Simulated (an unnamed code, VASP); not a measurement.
**One calculation of In4SbAs3, two programs**

```
As In Sb
1.0
     4.40477    0.00000    0.00000
     0.00000    4.40477    0.00000
     0.00000    0.00000   12.42812
As In Sb
3 4 1
Direct
  0.00000 0.00000 0.24085
  0.50000 0.50000 0.00000
  0.00000 0.00000 0.75915
  0.00000 0.50000 0.12023
  0.50000 0.00000 0.87977
  0.00000 0.50000 0.63842
  0.50000 0.00000 0.36158
  0.50000 0.50000 0.50000
```

Alike in both runs: task single point; functional r2SCAN; k mesh 6 × 6 × 2; occupations fermi-dirac, width 0.02 eV; no spin polarisation.

|  | VASP | unnamed code |
| --- | --- | --- |
| version | VASP 6.6.1 | unnamed code |
| potentials or method | VASP PAW PBE potentials, release 64 (As, In_d, Sb) | plane waves, PAW |
| plane-wave cutoff (eV) | 520 | 500 |
| valence electrons in the cell | 72 | 112 |

```csv
,VASP,unnamed code,unnamed code less VASP
pressure (GPa),0.0,0.0,0.00
```

VASP's potentials were made for PBE, not for r2SCAN. VASP's potentials hold 72 valence electrons a cell and the unnamed code's 112, so a difference there can come from the potentials and not from the codes.

Neither program's run includes spin-orbit coupling.

Run times:

|  | VASP | unnamed code |
| --- | --- | --- |
| wall time | not given | 35 s |
| run on | 1 core | 4 threads |
| processor | Intel Xeon Platinum 8488C (Sapphire Rapids) | Arm Neoverse N1 |
| launch command | `mpirun -np 1 vasp_std > vasp.out` | `dft run input.yaml --threads 4 --pin off --max-ram 6451MiB --backend cpu --events-out ev --progress --plain --runs-dir out` |

Each run was timed once on a host shared with other jobs, which can slow it. A time includes anything else that the run computed. The unnamed code was a development build. These times show the scale of the cost.
